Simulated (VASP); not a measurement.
Set up this calculation in VASP 6.6.1, as the native input.

```yaml
Task: single point
Functional: PBE
Potentials_or_basis: VASP PAW PBE potentials, release 64 (Ba_sv, O)
Cutoff: 600 eV
k_mesh: 8 × 8 × 8
Occupations: gaussian, width 0.02 eV
Spin: no spin polarisation
Dipole_correction: no
Further_INCAR_settings: ALGO = Normal; EDIFF = 1e-06; NBANDS = 15
```

The structure of BaO lies in POSCAR:

```
BaO
1.0
    0.0000000000      2.7500000000      2.7500000000
    2.7500000000      0.0000000000      2.7500000000
    2.7500000000      2.7500000000      0.0000000000
Ba O
1 1
Direct
    0.0000000000      0.0000000000      0.0000000000
    0.5000000000      0.5000000000      0.5000000000
```

One way to write it, as run:

INCAR

```
SYSTEM = BaO
  PREC = Accurate
  ENCUT = 600
  EDIFF = 1E-6
  ISMEAR = 0
  SIGMA = 0.02
  LREAL = .False.
  LASPH = .True.
  NELM = 120
  ALGO = Normal
  ISIF = 2
  LWAVE = .False.
  LCHARG = .False.
  GGA = PE
  NBANDS = 15
  GGA_COMPAT = .False.
```

KPOINTS

```
regular mesh
0
Gamma
  8 8 8
  0 0 0
```

Potentials or basis: VASP PAW PBE potentials, release 64 (Ba_sv, O).

The run is started by

```bash
$ cat potpaw_PBE.64/Ba_sv/POTCAR potpaw_PBE.64/O/POTCAR > POTCAR
$ mpirun -np 1 vasp_std > vasp.out
```

It gave:

| Item | Value |
| --- | --- |
| Pressure | 4.8 GPa |
| Band gap on the k mesh | 1.90 eV, direct |

Caveat: spin-orbit coupling is left out, which moves the levels of the heavy elements.

Wall time 14 s on 1 thread of Intel(R) Xeon(R) Platinum 8488C (Sapphire Rapids) (shared host), peak memory 0.18 GiB.
